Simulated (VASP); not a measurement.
# Sr (P6_3/mmc) in VASP: further runs

The runs below take Sr through single point, relaxation of cell and atoms, with PBE.

Program: VASP 6.6.1. These are calculated values, not measurements. Logs are shortened: lines on timing, memory, paths and dates and some standing lists are left out, and cuts for length are marked.

## Step 1: The cell of the first run

Symmetry: P6_3/mmc, No. 194, hexagonal system. Conventional cell: a = 3.368 Å, b = 3.368 Å, c = 5.450 Å, α = 90.00°, β = 90.00°, γ = 120.00°. Sr (site symmetry -6m2) has 12 Sr at 3.35 to 3.37 Å within 4.4 Å.

This isn't the form of Sr at room conditions, which is fcc.

## Step 2: Single point, PBE

Input file INCAR:

```
PREC     = Accurate       # precision mode
ENCUT    = 520            # plane-wave cutoff, eV
EDIFF    = 1E-7           # SCF threshold, eV
ISMEAR   = 0              # smearing method
SIGMA    = 0.1            # smearing width, eV
LREAL    = False          # projectors in reciprocal space
LASPH    = True           # aspherical terms in the spheres
NELM     = 100            # most SCF steps
ALGO     = Normal         # electronic algorithm
ISIF     = 2              # what is computed and relaxed
LWAVE    = False          # write WAVECAR
LCHARG   = False          # write CHGCAR
GGA      = PE             # functional
NBANDS   = 17             # bands
```

Input file KPOINTS:

```
Automatic mesh
0
Gamma
  6 6 4
```

Input file POSCAR:

```
Sr
1.0
    3.3678221985      0.0000000000      0.0000000000
   -1.6839110993      2.9166195794      0.0000000000
    0.0000000000      0.0000000000      5.4502839606
Sr
2
Direct
    0.3333333333      0.6666666667      0.2500000000
    0.6666666667      0.3333333333      0.7500000000
```

Potentials or basis: VASP PAW PBE potentials, release 64 (Sr_sv).

Started as:

```bash
$ cat potpaw_PBE.64/Sr_sv/POTCAR > POTCAR
$ mpirun -np 1 vasp_std > vasp.out
```

OUTCAR:

```text
PREC = Accurate
   ENCUT = 520
   EDIFF = 1E-7
   ISMEAR = 0
   LREAL = False
   LASPH = True
   NELM = 100
   ISIF = 2
   GGA = PE

 ion  position               nearest neighbor table
   1  0.333  0.667  0.250-   2 3.35   2 3.35   2 3.35   2 3.35   2 3.35   2 3.35   2 4.75   2 4.75
                             2 4.75   2 4.75   2 4.75   2 4.75
   2  0.667  0.333  0.750-   1 3.35   1 3.35   1 3.35   1 3.35   1 3.35   1 3.35   1 4.75   1 4.75
                             1 4.75   1 4.75   1 4.75   1 4.75

  LATTYP: Found a hexagonal cell.
 ALAT       =     3.3678221985
 C/A-ratio  =     1.6183407672

  Lattice vectors:

 A1 = (   3.3678221985,   0.0000000000,   0.0000000000)
 A2 = (  -1.6839110993,   2.9166195794,   0.0000000000)
 A3 = (   0.0000000000,   0.0000000000,   5.4502839606)

Analysis of symmetry for initial positions (statically):
=====================================================================
 Subroutine PRICEL returns:
 Original cell was already a primitive cell.

 Routine SETGRP: Setting up the symmetry group for a
 hexagonal supercell.

 Subroutine GETGRP returns: Found 24 space group operations
 (whereof 12 operations were pure point group operations)
 out of a pool of 24 trial point group operations.

The static configuration has the point symmetry D_3d.
 The point group associated with its full space group is D_6h.

Analysis of symmetry for dynamics (positions and initial velocities):
=====================================================================
 Subroutine PRICEL returns:
 Original cell was already a primitive cell.

 Routine SETGRP: Setting up the symmetry group for a
 hexagonal supercell.

 Subroutine GETGRP returns: Found 24 space group operations
 (whereof 12 operations were pure point group operations)
 out of a pool of 24 trial point group operations.

The dynamic configuration has the point symmetry D_3d.
 The point group associated with its full space group is D_6h.

 Subroutine INISYM returns: Found 24 space group operations
 (whereof 12 operations are pure point group operations),
 and found     1 'primitive' translations

----------------------------------------------------------------------------------------

                                     Primitive cell
[... 81 lines left out ...]
   ISPIN  =      1    spin polarized calculation?
   LNONCOLLINEAR =      F non collinear calculations
   LSORBIT =      F    spin-orbit coupling
   LASPH  =      T    aspherical Exc in radial PAW
   ENCUT  =  520.0 eV  38.22 Ry    6.18 a.u.   6.26  6.26 10.13*2*pi/ulx,y,z
   NELM   =    100;   NELMIN=  2; NELMDL= -5     # of ELM steps
   EDIFF  = 0.1E-06   stopping-criterion for ELM
   LREAL  =      F    real-space projection
   EDIFFG = 0.1E-05   stopping-criterion for IOM
   NSW    =      0    number of steps for IOM
   IBRION =     -1    ionic relax: 0-MD 1-quasi-New 2-CG
   NFREE  =      0    steps in history (QN), initial steepest desc. (CG)
   ISIF   =      2    stress and relaxation
   ISYM   =      2    0-nonsym 1-usesym 2-fastsym
   POTIM  = 0.5000    time-step for ionic-motion
   TEBEG  =    0.0;   TEEND  =   0.0 temperature during run
   PSTRESS=    0.0 pullay stress
   NELECT =      20.0000    total number of electrons
   NUPDOWN=      -1.0000    fix difference up-down
   EMIN   =  10.00;   EMAX   =-10.00  energy-range for DOS
   EFERMI =   0.00;   METHOD = LEGACY
   ISMEAR =     0;   SIGMA  =   0.10  broadening in eV -4-tet -1-fermi 0-gaus
   EFERMI_NEDOS =   21; number of points for ismear=-14 and -15
   IALGO  =     38    algorithm
   IMIX   =      4    mixing-type and parameters
     AMIX     =   0.40;   BMIX     =  1.00
     AMIX_MAG =   1.60;   BMIX_MAG =  1.00
  volume/ion in A,a.u.               =      26.77       180.64
  Fermi-wavevector in a.u.,A,eV,Ry     =   1.179059  2.228098 18.914543  1.390180
  Thomas-Fermi vector in A             =   2.315377
   LORBIT       =      0    0 simple, 1 ext, 2 COOP (PROOUT), +10 PAW based schemes
   GGA     = PE    functional components
   LHFCALC =     F    Hartree Fock is set to
   AEXX    =    0.0000 exact exchange contribution
   IVDW    =     0    specifies the selected vdW correction
   LEPSILON=     F    determine dielectric tensor
   LRPA    =     F    only Hartree local field effects (RPA)
 non-spin polarized calculation
 Gauss-broadening in eV      SIGMA  =   0.10
  energy-cutoff  :      520.00
  volume of cell :       53.54
 maximum number of plane-waves:      1456
 NGX is ok and might be reduce to    28
   NGX = 13   NGY = 13   NGZ = 21

 number of electron      20.0000000 magnetization

 Free energy of the ion-electron system (eV)
  ---------------------------------------------------
  ext. energy  EPLUGINS =         0.00000000
  ---------------------------------------------------
  free energy    TOTEN  =        -0.65992135 eV

  energy without entropy =       -0.65378680  energy(sigma->0) =       -0.65685407

 E-fermi :   4.7366     XC(G=0):  -9.9405

 val. band max:        4.7064508427   @ k =   0.3333   0.0000   0.0000
 cond. band min:       4.9174197717   @ k =   0.1667   0.1667   0.0000
 fundamental gap:      0.2109689290
 Fermi energy:         4.7365541804

 k-point     1 :       0.0000    0.0000    0.0000
  band No.  band energies     occupation
      1     -30.9498      2.00000
      2     -30.6481      2.00000
      3     -13.9523      2.00000
      4     -12.3405      2.00000
      5     -12.3405      2.00000
      6     -12.1133      2.00000
[... 397 lines left out ...]
      4     -13.5648      2.00000
      5     -13.1824      2.00000
      6     -13.1824      2.00000
[... 9 lines left out ...]
     16       9.0247      0.00000
     17      12.0124      0.00000

------------------------ aborting loop because EDIFF is reached ----------------------------------------

  FORCE on cell =-STRESS in cart. coord.  units (eV):
  Direction    XX          YY          ZZ          XY          YZ          ZX
  --------------------------------------------------------------------------------------
  -------------------------------------------------------------------------------------
  Total        7.8160672      7.8160672      7.8208123     -0.0000000      0.0000000      0.0000000
  in kB      233.9110794    233.9110794    234.0530876     -0.0000000      0.0000000      0.0000000
  external PRESSURE =     233.9584154 kB  Pullay stress =       0.0000000 kB

 VOLUME and BASIS-vectors are now :
 -----------------------------------------------------------------------------
  energy-cutoff  :      520.00
  volume of cell :       53.54
      direct lattice vectors                 reciprocal lattice vectors
     3.367822198  0.000000000  0.000000000     0.296927789  0.171431339  0.000000000
    -1.683911099  2.916619579  0.000000000     0.000000000  0.342862678  0.000000000
     0.000000000  0.000000000  5.450283961     0.000000000  0.000000000  0.183476679

 POSITION                                       TOTAL-FORCE (eV/Angst)
 -----------------------------------------------------------------------------------
     -0.00000      1.94441      1.36257        -0.000000      0.000000      0.000000
      1.68391      0.97221      4.08771         0.000000     -0.000000      0.000000
 -----------------------------------------------------------------------------------
    total drift:                                0.000000     -0.000000      0.000000

  FREE ENERGIE OF THE ION-ELECTRON SYSTEM (eV)
  ---------------------------------------------------
  free  energy   TOTEN  =        -0.6599213458 eV

  energy  without entropy=       -0.6537867982  energy(sigma->0) =       -0.65685407
```

OSZICAR:

```text
N       E                     dE             d eps       ncg     rms          rms(c)
DAV:   1     0.110725495196E+03    0.11073E+03   -0.10174E+04   714   0.109E+03
DAV:   2     0.608069427637E+01   -0.10464E+03   -0.10287E+03   939   0.248E+02
DAV:   3    -0.700203792537E+00   -0.67809E+01   -0.67364E+01  1228   0.477E+01
DAV:   4    -0.767465324150E+00   -0.67262E-01   -0.67251E-01   875   0.458E+00
DAV:   5    -0.769022174604E+00   -0.15569E-02   -0.15568E-02  1051   0.435E-01    0.245E+01
DAV:   6    -0.688210193491E+00    0.80812E-01   -0.58220E-02  1193   0.136E+00    0.146E+01
DAV:   7    -0.659740186916E+00    0.28470E-01   -0.12183E-01  1233   0.168E+00    0.655E-01
DAV:   8    -0.659864564119E+00   -0.12438E-03   -0.60594E-03   843   0.461E-01    0.269E-01
DAV:   9    -0.659932159216E+00   -0.67595E-04   -0.45273E-04  1082   0.141E-01    0.925E-02
DAV:  10    -0.659920120329E+00    0.12039E-04   -0.25789E-05  1068   0.320E-02    0.231E-02
DAV:  11    -0.659921358850E+00   -0.12385E-05   -0.12123E-06  1023   0.884E-03    0.103E-02
DAV:  12    -0.659921345760E+00    0.13090E-07   -0.25013E-07   726   0.347E-03
   1 F= -.65992135E+00 E0= -.65685407E+00  d E =-.613455E-02
```

It took 9.3 s on 1 thread of Intel Xeon 6975P-C (Granite Rapids), shared host; peak memory 0.17 GiB.

Results:

```
Free energy            : -0.6599 eV
Pressure               : 23.4 GPa
Band gap on the k mesh : zero (bands 10 and 11 overlap by 1.30 eV)
```

Levels at points of the mesh, in eV from the Fermi level:
```tsv
k point	band 7	band 8	band 9	band 10	band 11	band 12	band 13	band 14
(0.00, 0.00, 0.00)	-16.85	-16.85	-4.03	-1.53	2.75	3.00	3.00	3.13
(0.50, 0.00, 0.00)	-17.29	-17.06	-1.13	-0.87	-0.71	1.73	2.71	2.74
(0.00, 0.00, 0.50)	-16.96	-16.96	-2.26	-2.26	1.85	1.85	2.97	2.97
(0.50, 0.00, 0.50)	-17.27	-17.27	-1.45	-1.45	0.64	0.64	3.43	3.43
```

Caveat: the cell stands under pressure.

## Step 3: Single point, PBE

This run uses another cell than the first one, of 54.80 Å³/atom.

Input file INCAR:

```
SYSTEM = Sr
PREC     = Accurate       ! precision mode
ENCUT    = 520            ! plane-wave cutoff, eV
EDIFF    = 1E-6           ! SCF threshold, eV
ISMEAR   = 0              ! smearing method
SIGMA    = 0.1            ! smearing width, eV
LREAL    = .False.        ! projectors in reciprocal space
LASPH    = .True.         ! aspherical terms in the spheres
NELM     = 60             ! most SCF steps
ALGO     = Normal         ! electronic algorithm
ISIF     = 2              ! what is computed and relaxed
LWAVE    = .False.        ! write WAVECAR
LCHARG   = .True.         ! write CHGCAR
GGA      = PE             ! functional
LELF     = .True.         ! ELF
LVHAR    = .True.       
NBANDS   = 17             ! bands
```

Input file KPOINTS:

```
regular mesh
0
Gamma
  6 6 4
  0 0 0
```

Input file POSCAR:

```
Sr
1.0
    4.2717868169      0.0000000000      0.0000000000
   -2.1358934085      3.6994759030      0.0000000000
    0.0000000000      0.0000000000      6.9352950146
Sr
2
Direct
    0.3333333333      0.6666666667      0.2500000000
    0.6666666667      0.3333333333      0.7500000000
```

Potentials or basis: VASP PAW PBE potentials, release 64 (Sr_sv).

Started as:

```bash
$ cat potpaw_PBE.64/Sr_sv/POTCAR > POTCAR
$ mpirun -np 1 vasp_std > vasp.out
```

It took 16 s on 1 thread of Intel Xeon 6975P-C (Granite Rapids), shared host; peak memory 0.22 GiB.

Results (log left out):

```yaml
Free_energy: -3.2520 eV
Pressure: 0.1 GPa
Band_gap_on_the_k_mesh: zero (bands 10 and 11 overlap by 0.23 eV)
```

Levels at points of the mesh, in eV from the Fermi level:
```
           k point  band 8  band 9  band 10  band 11  band 12  band 13
(0.00, 0.00, 0.00)  -18.50   -3.67    -1.13     0.07     2.29     2.29
(0.50, 0.00, 0.00)  -18.53   -1.14    -0.56     0.06     0.23     1.32
(0.00, 0.00, 0.50)  -18.52   -2.72    -2.72     1.28     1.28     2.28
(0.50, 0.00, 0.50)  -18.55   -0.82    -0.82     0.23     0.23     1.33
```

## Step 4: Relaxation of cell and atoms, PBE

Input file INCAR:

```
PREC     = Accurate       # precision mode
ENCUT    = 600            # plane-wave cutoff, eV
EDIFF    = 1E-7           # SCF threshold, eV
ISMEAR   = 0              # smearing method
SIGMA    = 0.1            # smearing width, eV
LREAL    = False          # projectors in reciprocal space
LASPH    = True           # aspherical terms in the spheres
NELM     = 60             # most SCF steps
ALGO     = Fast           # electronic algorithm
ISIF     = 3              # what is computed and relaxed
LWAVE    = False          # write WAVECAR
LCHARG   = False          # write CHGCAR
GGA      = PE             # functional
IBRION   = 2              # ionic algorithm
NSW      = 80             # ionic steps
EDIFFG   = -0.05          # ionic threshold
```

Input file KPOINTS:

```
Automatic mesh
0
Gamma
  6 6 4
```

Input file POSCAR:

```
Sr
1.0
    3.3678221985      0.0000000000      0.0000000000
   -1.6839110993      2.9166195794      0.0000000000
    0.0000000000      0.0000000000      5.4502839606
Sr
2
Direct
    0.3333333333      0.6666666667      0.2500000000
    0.6666666667      0.3333333333      0.7500000000
```

Started as:

```bash
$ cat potpaw_PBE.64/Sr_sv/POTCAR > POTCAR
$ mpirun -np 1 vasp_std > vasp.out
```

Wall time 1.9 min (1 thread of Intel Xeon 6975P-C (Granite Rapids), shared host); peak memory 0.19 GiB.

The run converged. Its results:

* Free energy: -3.2439 eV
* Relaxed volume: 55.79 Å³/atom
* Relaxed cell: a = 4.302 Å, b = 4.302 Å, c = 6.962 Å, α = 90.00°, β = 90.00°, γ = 120.00°
* Space group after relaxing (to 0.1 Å): P6_3/mmc (No. 194)
* Energy gained by relaxing: 1292.1 meV/atom
* Ionic steps: 5
* Pressure after relaxing: -0.1 GPa
* Band gap on the k mesh: zero (bands 10 and 11 overlap by 0.24 eV)

Step by step:
| step | energy change (eV) | largest force (eV/Å) | pressure (GPa) | volume (Å³) |
| --- | --- | --- | --- | --- |
| 1 | 0.0000 | 0.0000 | 23.40 | 53.54 |
| 2 | -2.2511 | 0.0000 | 3.09 | 89.89 |
| 3 | -2.5613 | 0.0000 | 0.97 | 102.64 |
| 4 | -2.4700 | 0.0000 | -1.56 | 131.64 |
| 5 | -2.5841 | 0.0000 | -0.09 | 111.57 |

Final structure:
```yaml
crystal:
  lattice:
    - [4.30164, 0.00000, 0.00000]
    - [-2.15082, 3.72533, 0.00000]
    - [0.00000, 0.00000, 6.96246]
  atoms:
    - { symbol: Sr, position: [0.33333, 0.66667, 0.25000] }
    - { symbol: Sr, position: [0.66667, 0.33333, 0.75000] }
```

Levels at points of the mesh, in eV from the Fermi level:
| k point | band 7 | band 8 | band 9 | band 10 | band 11 | band 12 | band 13 | band 14 |
| --- | --- | --- | --- | --- | --- | --- | --- | --- |
| (0.00, 0.00, 0.00) | -18.54 | -18.54 | -3.65 | -1.11 | 0.06 | 2.26 | 2.32 | 5.35 |
| (0.50, 0.00, 0.00) | -18.59 | -18.57 | -1.14 | -0.57 | 0.08 | 0.23 | 1.30 | 2.14 |
| (0.00, 0.00, 0.50) | -18.55 | -18.55 | -2.70 | -2.70 | 1.29 | 1.29 | 2.25 | 2.25 |
| (0.50, 0.00, 0.50) | -18.59 | -18.59 | -0.82 | -0.82 | 0.21 | 0.21 | 1.32 | 1.32 |

Caveat: the volume moved by over 15 % at a fixed basis, so the end points are rough.

## Step 5: Single point, PBE

This run uses another cell than the first one, of 55.35 Å³/atom.

Input file INCAR:

```
SYSTEM = Sr
ALGO = Fast
EDIFF = 1E-6
ENCUT = 520
GGA = PE
ISIF = 2
ISMEAR = 0
LASPH = .True.
LCHARG = .False.
LREAL = .False.
LWAVE = .False.
NBANDS = 17
NELM = 80
PREC = Accurate
SIGMA = 0.1
```

Input file KPOINTS:

```
k-points
0
Gamma
  12 12 6
  0 0 0
```

Input file POSCAR:

```
Sr
1.0
    4.2690753718      0.0000000000      0.0000000000
   -2.1345376859      3.6971277226      0.0000000000
    0.0000000000      0.0000000000      7.0141920307
Sr
2
Direct
    0.3333333333      0.6666666667      0.2500000000
    0.6666666667      0.3333333333      0.7500000000
```

Started as:

```bash
$ cat potpaw_PBE.64/Sr_sv/POTCAR > POTCAR
$ mpirun -np 1 vasp_std > vasp.out
```

Wall time 59 s (1 thread of Intel Xeon 6975P-C (Granite Rapids), shared host); peak memory 0.3 GiB.

It converged, with:

```
Free energy            : -3.2747 eV
Pressure               : 0.0 GPa
Band gap on the k mesh : zero (bands 10 and 11 overlap by 0.28 eV)
```

Levels at points of the mesh, in eV from the Fermi level:
| k point | band 8 | band 9 | band 10 | band 11 | band 12 | band 13 |
| --- | --- | --- | --- | --- | --- | --- |
| (0.00, 0.00, 0.00) | -18.53 | -3.66 | -1.16 | 0.01 | 2.25 | 2.28 |
| (0.50, 0.00, 0.00) | -18.56 | -1.12 | -0.55 | 0.06 | 0.23 | 1.28 |
| (0.00, 0.00, 0.50) | -18.55 | -2.73 | -2.73 | 1.24 | 1.24 | 2.28 |
| (0.50, 0.00, 0.50) | -18.59 | -0.82 | -0.82 | 0.22 | 0.22 | 1.30 |

## Step 6: The runs side by side

| task | cell | k mesh | cutoff (eV) | gap on the mesh (eV) | pressure (GPa) |
| --- | --- | --- | --- | --- | --- |
| single point | a = 3.368, b = 3.368, c = 5.450 Å, angles 90.0, 90.0, 120.0°, 2 atoms | 6 × 6 × 4 | 520 | none | 23.4 |
| single point | a = 4.272, b = 4.272, c = 6.935 Å, angles 90.0, 90.0, 120.0°, 2 atoms | 6 × 6 × 4 | 520 | none | 0.1 |
| relaxation of cell and atoms | relaxed from a = 3.368, b = 3.368, c = 5.450 Å, angles 90.0, 90.0, 120.0°, 2 atoms | 6 × 6 × 4 | 600 | none | -0.1 |
| single point | a = 4.269, b = 4.269, c = 7.014 Å, angles 90.0, 90.0, 120.0°, 2 atoms | 12 × 12 × 6 | 520 | none | 0.0 |

Alike in all rows: level PBE; potentials or basis VASP PAW PBE potentials, release 64 (Sr_sv); no spin polarisation; smearing gaussian 0.1 eV.

Caveats: the cell stands under pressure (at least some runs); the volume moved by over 15 % at a fixed basis, so the end points are rough (at least some runs).

Absolute energies hang on the potentials; compare differences alone.

The gap in the log of VASP goes by the Fermi energy; the results here count the filled bands.